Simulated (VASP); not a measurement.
# Se (P2_12_12) in VASP: single point with r2SCAN

Aim: the single point of Se with r2SCAN.

All numbers are computed with VASP 6.6.1; they aren't measurements. Logs are shortened: lines on timing, memory, paths and dates and some standing lists are left out, and cuts for length are marked.

## Step 1: The cell of the first run

Symmetry: P2_12_12, No. 18, orthorhombic system. The conventional cell has a = 4.542 Å, b = 8.208 Å, c = 2.706 Å, α = 90.00°, β = 90.00°, γ = 90.00°. Se (site symmetry 1) has 5 Se at 2.43 to 3.20 Å within 3.3 Å.

## Step 2: Single point, r2SCAN

Contents of POSCAR:

```
Se
1.0
    4.5419668655      0.0000000000      0.0000000000
    0.0000000000      8.2075614645      0.0000000000
    0.0000000000      0.0000000000      2.7059319706
Se
4
Direct
    0.6731912820      0.3875397752      0.5077098882
    0.8268087180      0.8875397752      0.4922901118
    0.3268087180      0.6124602248      0.5077098882
    0.1731912820      0.1124602248      0.4922901118
```

Contents of INCAR.step1:

```
PREC     = Accurate       # precision mode
ENCUT    = 520            # plane-wave cutoff, eV
ISMEAR   = 0              # smearing method
SIGMA    = 0.1            # smearing width, eV
LREAL    = False          # projectors in reciprocal space
LASPH    = True           # aspherical terms in the spheres
NELM     = 80             # most SCF steps
NBANDS   = 20             # bands
GGA      = PE             # functional
ALGO     = Normal         # electronic algorithm
EDIFF    = 1E-4           # SCF threshold, eV
LWAVE    = True           # write WAVECAR
LCHARG   = False          # write CHGCAR
```

Contents of INCAR.step2:

```
PREC     = Accurate       # precision mode
ENCUT    = 520            # plane-wave cutoff, eV
EDIFF    = 1E-7           # SCF threshold, eV
ISMEAR   = 0              # smearing method
SIGMA    = 0.1            # smearing width, eV
LREAL    = False          # projectors in reciprocal space
LASPH    = True           # aspherical terms in the spheres
NELM     = 80             # most SCF steps
ALGO     = Normal         # electronic algorithm
ISIF     = 2              # what is computed and relaxed
LWAVE    = False          # write WAVECAR
LCHARG   = False          # write CHGCAR
METAGGA  = R2SCAN         # meta-GGA
LMIXTAU  = True         
NBANDS   = 20             # bands
ISTART   = 1
```

Contents of KPOINTS:

```
regular mesh
0
Gamma
  4 4 8
```

Potentials or basis: VASP PAW PBE potentials, release 64 (Se).

On the command line:

```console
$ cat potpaw_PBE.64/Se/POTCAR > POTCAR
$ cp INCAR.step1 INCAR
$ mpirun -np 1 vasp_std > vasp.out
$ cp INCAR.step2 INCAR
$ mpirun -np 1 vasp_std > vasp.out
```

OUTCAR:

```text
PREC = Accurate
   ENCUT = 520
   EDIFF = 1E-7
   ISMEAR = 0
   LREAL = False
   LASPH = True
   NELM = 80
   ISIF = 2
   METAGGA = R2SCAN
   ISTART = 1

 ion  position               nearest neighbor table
   1  0.673  0.388  0.508-   3 2.43
   2  0.827  0.888  0.492-   4 2.43
   3  0.327  0.612  0.508-   1 2.43
   4  0.173  0.112  0.492-   2 2.43

  LATTYP: Found a simple orthorhombic cell.
 ALAT       =     2.7059319706
 B/A-ratio  =     1.6785221930
 C/A-ratio  =     3.0331736177

  Lattice vectors:

 A1 = (   0.0000000000,   0.0000000000,   2.7059319706)
 A2 = (   4.5419668655,   0.0000000000,   0.0000000000)
 A3 = (   0.0000000000,   8.2075614645,   0.0000000000)

Analysis of symmetry for initial positions (statically):
=====================================================================
 Subroutine PRICEL returns:
 Original cell was already a primitive cell.

 Routine SETGRP: Setting up the symmetry group for a
 simple orthorhombic supercell.

 Subroutine GETGRP returns: Found  4 space group operations
 (whereof  2 operations were pure point group operations)
 out of a pool of  8 trial point group operations.

The static configuration has the point symmetry C_2 .
 The point group associated with its full space group is D_2 .

Analysis of symmetry for dynamics (positions and initial velocities):
=====================================================================
 Subroutine PRICEL returns:
 Original cell was already a primitive cell.

 Routine SETGRP: Setting up the symmetry group for a
 simple orthorhombic supercell.

 Subroutine GETGRP returns: Found  4 space group operations
 (whereof  2 operations were pure point group operations)
 out of a pool of  8 trial point group operations.

The dynamic configuration has the point symmetry C_2 .
 The point group associated with its full space group is D_2 .

 Subroutine INISYM returns: Found  4 space group operations
 (whereof  2 operations are pure point group operations),
 and found     1 'primitive' translations

----------------------------------------------------------------------------------------

                                     Primitive cell

  volume of cell :     100.8730
[... 88 lines left out ...]
   LNONCOLLINEAR =      F non collinear calculations
   LSORBIT =      F    spin-orbit coupling
   LASPH  =      T    aspherical Exc in radial PAW
   ENCUT  =  520.0 eV  38.22 Ry    6.18 a.u.   8.45 15.26  5.03*2*pi/ulx,y,z
   NELM   =     80;   NELMIN=  2; NELMDL=  0     # of ELM steps
   EDIFF  = 0.1E-06   stopping-criterion for ELM
   LREAL  =      F    real-space projection
   EDIFFG = 0.1E-05   stopping-criterion for IOM
   NSW    =      0    number of steps for IOM
   IBRION =     -1    ionic relax: 0-MD 1-quasi-New 2-CG
   NFREE  =      0    steps in history (QN), initial steepest desc. (CG)
   ISIF   =      2    stress and relaxation
   ISYM   =      2    0-nonsym 1-usesym 2-fastsym
   POTIM  = 0.5000    time-step for ionic-motion
   TEBEG  =    0.0;   TEEND  =   0.0 temperature during run
   PSTRESS=    0.0 pullay stress
   NELECT =      24.0000    total number of electrons
   NUPDOWN=      -1.0000    fix difference up-down
   EMIN   =  10.00;   EMAX   =-10.00  energy-range for DOS
   EFERMI =   0.00;   METHOD = LEGACY
   ISMEAR =     0;   SIGMA  =   0.10  broadening in eV -4-tet -1-fermi 0-gaus
   EFERMI_NEDOS =   21; number of points for ismear=-14 and -15
   IALGO  =     38    algorithm
   IMIX   =      4    mixing-type and parameters
     AMIX     =   0.40;   BMIX     =  1.00
     AMIX_MAG =   1.60;   BMIX_MAG =  1.00
  volume/ion in A,a.u.               =      25.22       170.18
  Fermi-wavevector in a.u.,A,eV,Ry     =   1.014426  1.916987 14.001205  1.029060
  Thomas-Fermi vector in A             =   2.147653
   LORBIT       =      0    0 simple, 1 ext, 2 COOP (PROOUT), +10 PAW based schemes
   METAGGA = R2SCAN    functional components
   LHFCALC =     F    Hartree Fock is set to
   AEXX    =    0.0000 exact exchange contribution
   IVDW    =     0    specifies the selected vdW correction
   LEPSILON=     F    determine dielectric tensor
   LRPA    =     F    only Hartree local field effects (RPA)
 non-spin polarized calculation
 Gauss-broadening in eV      SIGMA  =   0.10
  energy-cutoff  :      520.00
  volume of cell :      100.87
 maximum number of plane-waves:      2748
 NGX is ok and might be reduce to    36

 number of electron      23.9999999 magnetization

 Free energy of the ion-electron system (eV)
  ---------------------------------------------------
  ext. energy  EPLUGINS =         0.00000000
  ---------------------------------------------------
  free energy    TOTEN  =       -56.51369154 eV

  energy without entropy =      -56.50582980  energy(sigma->0) =      -56.50976067

 E-fermi :   3.1969     XC(G=0):  -9.7543

 val. band max:        3.1398077949   @ k =   0.0000   0.2500   0.5000
 cond. band min:       3.2046918037   @ k =   0.2500   0.5000   0.3750
 fundamental gap:      0.0648840088
 Fermi energy:         3.1969298955

 k-point     1 :       0.0000    0.0000    0.0000
  band No.  band energies     occupation
      1     -13.3772      2.00000
      2     -12.6745      2.00000
      3     -10.8211      2.00000
      4      -9.6513      2.00000
      5      -2.4682      2.00000
      6      -1.9708      2.00000
[... 541 lines left out ...]
     19      12.1537      0.00000
     20      12.1537      0.00000

 [... further k-points ...]

------------------------ aborting loop because EDIFF is reached ----------------------------------------

  FORCE on cell =-STRESS in cart. coord.  units (eV):
  Direction    XX          YY          ZZ          XY          YZ          ZX
  --------------------------------------------------------------------------------------
  -------------------------------------------------------------------------------------
  Total       -0.1714470      0.1755890     -0.1576639      0.0000000      0.0000000      0.0000000
  in kB       -2.7231119      2.7888993     -2.5041930      0.0000000      0.0000000      0.0000000
  external PRESSURE =      -0.8128019 kB  Pullay stress =       0.0000000 kB

 VOLUME and BASIS-vectors are now :
 -----------------------------------------------------------------------------
  energy-cutoff  :      520.00
  volume of cell :      100.87
      direct lattice vectors                 reciprocal lattice vectors
     4.541966866  0.000000000  0.000000000     0.220168933  0.000000000  0.000000000
     0.000000000  8.207561464  0.000000000     0.000000000  0.121838868  0.000000000
     0.000000000  0.000000000  2.705931971     0.000000000  0.000000000  0.369558441

 POSITION                                       TOTAL-FORCE (eV/Angst)
 -----------------------------------------------------------------------------------
      3.05761      3.18076      1.37383        -0.033577     -0.004741     -0.006197
      3.75534      7.28454      1.33210         0.033577     -0.004741      0.006197
      1.48435      5.02680      1.37383         0.033577      0.004741     -0.006197
      0.78663      0.92302      1.33210        -0.033577      0.004741      0.006197
 -----------------------------------------------------------------------------------
    total drift:                                0.000000      0.000000     -0.000000

  FREE ENERGIE OF THE ION-ELECTRON SYSTEM (eV)
  ---------------------------------------------------
  free  energy   TOTEN  =       -56.5136915411 eV

  energy  without entropy=      -56.5058297961  energy(sigma->0) =      -56.50976067
```

OUTCAR.step1:

```text
PREC = Accurate
   ENCUT = 520
   ISMEAR = 0
   LREAL = False
   LASPH = True
[... 784 lines left out ...]
      3.05761      3.18076      1.37383         0.153151     -0.248187     -0.008183
      3.75534      7.28454      1.33210        -0.153151     -0.248187      0.008183
      1.48435      5.02680      1.37383        -0.153151      0.248187     -0.008183
      0.78663      0.92302      1.33210         0.153151      0.248187      0.008183
 -----------------------------------------------------------------------------------
    total drift:                                0.000000      0.000000     -0.000000

  FREE ENERGIE OF THE ION-ELECTRON SYSTEM (eV)
  ---------------------------------------------------
  free  energy   TOTEN  =       -13.4770536174 eV

  energy  without entropy=      -13.4698753738  energy(sigma->0) =      -13.47346450
```

OSZICAR.step1:

```text
N       E                     dE             d eps       ncg     rms          rms(c)
DAV:   1     0.117692605848E+03    0.11769E+03   -0.99889E+03  1800   0.102E+03
DAV:   2    -0.492037049309E+01   -0.12261E+03   -0.11855E+03  2488   0.167E+02
DAV:   3    -0.134364056002E+02   -0.85160E+01   -0.84169E+01  2268   0.475E+01
DAV:   4    -0.135168708899E+02   -0.80465E-01   -0.80426E-01  2096   0.524E+00
DAV:   5    -0.135174394789E+02   -0.56859E-03   -0.56854E-03  2136   0.450E-01    0.746E+00
DAV:   6    -0.134830767592E+02    0.34363E-01   -0.37146E-02  2028   0.104E+00    0.459E+00
DAV:   7    -0.134778272774E+02    0.52495E-02   -0.66672E-02  1976   0.140E+00    0.196E-01
DAV:   8    -0.134768917525E+02    0.93552E-03   -0.92307E-03  1924   0.515E-01    0.965E-02
DAV:   9    -0.134770022200E+02   -0.11047E-03   -0.30127E-04  2064   0.971E-02    0.368E-02
DAV:  10    -0.134770536174E+02   -0.51397E-04   -0.44647E-05  1232   0.399E-02
   1 F= -.13477054E+02 E0= -.13473464E+02  d E =-.717824E-02
```

It took 3.9 min on 1 thread of Intel Xeon 8481C, shared host; peak memory 0.25 GiB.

What came out:

| Quantity | Value |
| --- | --- |
| Free energy | -56.5137 eV |
| Pressure | -0.1 GPa |
| Largest force | 0.034 eV/Å |
| Band gap on the k mesh | zero (bands 12 and 13 overlap by 2.98 eV) |

Forces on the atoms (eV/Å):
```
Se  -0.034 -0.005 -0.006
Se   0.034 -0.005  0.006
Se   0.034  0.005 -0.006
Se  -0.034  0.005  0.006
```

Stress tensor (GPa, compression positive):
```
-0.27  0.00  0.00
 0.00  0.28  0.00
 0.00  0.00 -0.25
```

Caveat: the PAW data sets were made with another functional, which shifts forces and pressure a little.

The gap in the log of VASP goes by the Fermi energy; the results here count the filled bands.